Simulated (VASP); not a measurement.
A run of VASP 6.6.1:

Contents of INCAR:

```
  PREC = Accurate
  ENCUT = 500
  EDIFF = 1E-6
  ISMEAR = 0
  SIGMA = 0.2
  LREAL = F
  LASPH = T
  NELM = 120
  ALGO = Normal
  ISIF = 2
  LWAVE = F
  LCHARG = F
  GGA = PE
  NBANDS = 46
  GGA_COMPAT = F
```

The input KPOINTS:

```
regular mesh
0
Gamma
  3 3 3
```

Contents of POSCAR:

```
Ta5Si2Pd
1.0
    5.0701413782      0.0000000000      0.0000000000
    0.0000000000      5.0701413782      0.0000000000
    0.0000000000      0.0000000000      5.5561670172
Ta Si Pd
5 2 1
Direct
    0.5000000000      0.5000000000      0.0000000000
    0.0000000000      0.0000000000      0.7561936350
    0.0000000000      0.0000000000      0.2438063650
    0.0000000000      0.5000000000      0.5000000000
    0.5000000000      0.0000000000      0.5000000000
    0.0000000000      0.5000000000      0.0000000000
    0.5000000000      0.0000000000      0.0000000000
    0.5000000000      0.5000000000      0.5000000000
```

Potentials or basis: VASP PAW PBE potentials, release 64 (Ta_pv, Si, Pd).

The run is started by

```sh
$ cat potpaw_PBE.64/Ta_pv/POTCAR potpaw_PBE.64/Si/POTCAR potpaw_PBE.64/Pd/POTCAR > POTCAR
$ mpirun -np 1 vasp_std > vasp.out
```

Hardware: 1 thread of Intel Xeon 8481C, with other jobs on the host.

Question: How long does it take, and how much memory?

Answer: It took 50 s on 1 thread of Intel Xeon 8481C, on a shared host, peak memory 0.26 GiB. Counts: scf iterations 16, k points 6.
